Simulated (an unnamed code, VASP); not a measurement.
**Al3GaN4: VASP beside the unnamed code**

The input POSCAR:

```
Al3GaN4
1.0
    4.0491383092      0.0000000000      0.0000000000
    0.0000000000      4.0491383092      0.0000000000
    0.0000000000      0.0000000000      4.2251878009
Al Ga N
3 1 4
Direct
    0.5000000000      0.5000000000      0.0000000000
    0.5000000000      0.0000000000      0.5000000000
    0.0000000000      0.5000000000      0.5000000000
    0.0000000000      0.0000000000      0.0000000000
    0.7444581602      0.7444581602      0.2555418398
    0.7444581602      0.2555418398      0.7444581602
    0.2555418398      0.7444581602      0.7444581602
    0.2555418398      0.2555418398      0.2555418398
```

Contents of INCAR.step1:

```
SYSTEM = Al3GaN4
PREC = Accurate
ENCUT = 520
ISMEAR = 0
SIGMA = 0.05
LREAL = .False.
LASPH = .True.
NELM = 100
NBANDS = 31
GGA = PE
ALGO = Normal
EDIFF = 1E-4
LWAVE = .True.
LCHARG = .False.
```

The input INCAR.step2:

```
SYSTEM = Al3GaN4
PREC = Accurate
ENCUT = 520
EDIFF = 1E-7
ISMEAR = 0
SIGMA = 0.05
LREAL = .False.
LASPH = .True.
NELM = 100
ALGO = Normal
ISIF = 2
LWAVE = .False.
LCHARG = .False.
METAGGA = R2SCAN
LMIXTAU = .True.
NBANDS = 31
ISTART = 1
```

File KPOINTS:

```
Automatic mesh
0
Gamma
  6 6 6
  0 0 0
```

Input for the unnamed code:

```yaml
crystal:
  lattice:
    - [4.0491383092, 0.0, 0.0]
    - [0.0, 4.0491383092, 0.0]
    - [0.0, 0.0, 4.2251878009]
  atoms:
    - { symbol: Al, position: [0.5, 0.5, 0.0] }
    - { symbol: Al, position: [0.5, 0.0, 0.5] }
    - { symbol: Al, position: [0.0, 0.5, 0.5] }
    - { symbol: Ga, position: [0.0, 0.0, 0.0] }
    - { symbol: "N", position: [0.7444581602, 0.7444581602, 0.2555418398] }
    - { symbol: "N", position: [0.7444581602, 0.2555418398, 0.7444581602] }
    - { symbol: "N", position: [0.2555418398, 0.7444581602, 0.7444581602] }
    - { symbol: "N", position: [0.2555418398, 0.2555418398, 0.2555418398] }
basis:
  ecutwfc: 500
kpoints:
  mp_grid: { grid: [6, 6, 6] }
hamiltonian:
  xc: r2scan
scf:
  occupations: { method: gaussian, width: 0.05 }
output:
  forces: true
  stress: true
  eigenvalues: true
```

Change from the starting cell: strain -0.080 along x and y, -0.040 along z, atoms carried along.

Alike in both runs: task single point; functional r2SCAN; k mesh 6 × 6 × 6; occupations gaussian, width 0.05 eV; no spin polarisation.

```csv
,VASP,unnamed code
version,VASP 6.6.1,unnamed code
potentials or method,"VASP PAW PBE potentials, release 64 (Al, Ga_d, N)","scalar-relativistic, plane waves, PAW"
plane-wave cutoff (eV),520,500
valence electrons in the cell,42,42
```

|  | VASP | unnamed code | unnamed code less VASP |
| --- | --- | --- | --- |
| gap on the k mesh at the Fermi level (eV) | 3.98 | 3.99 | +0.011 |
| least direct gap on the mesh (eV) | 4.03 | 4.04 | +0.009 |
| pressure (GPa) | 64.9 | 64.1 | -0.77 |
| traceless stress, the component that is largest in VASP (GPa) | -3.63 | -3.63 | -0.003 |
| rms of the force components (eV/Å) | 0.093 | 0.064 | -0.0287 |

VASP's potentials were made for PBE, not for r2SCAN. Atom by atom the forces differ by 0.031 eV/Å (rms over components). Both programs put the cell under a high pressure, so it lies far from rest at this level.

Noted on VASP's run: the cell as given lies far from equilibrium.

How long it took:

- unnamed code: 8.5 s of wall time on 2 threads of an Arm Neoverse V1, started by `dft run input.yaml --threads 2 --pin off --max-ram 5120MiB --backend cpu --events-out ev --progress --plain --runs-dir out`.

Each run was timed once on a host shared with other jobs, which can slow it. A run may also have computed things that aren't shown. The unnamed code was a development build. These times show the scale of the cost.
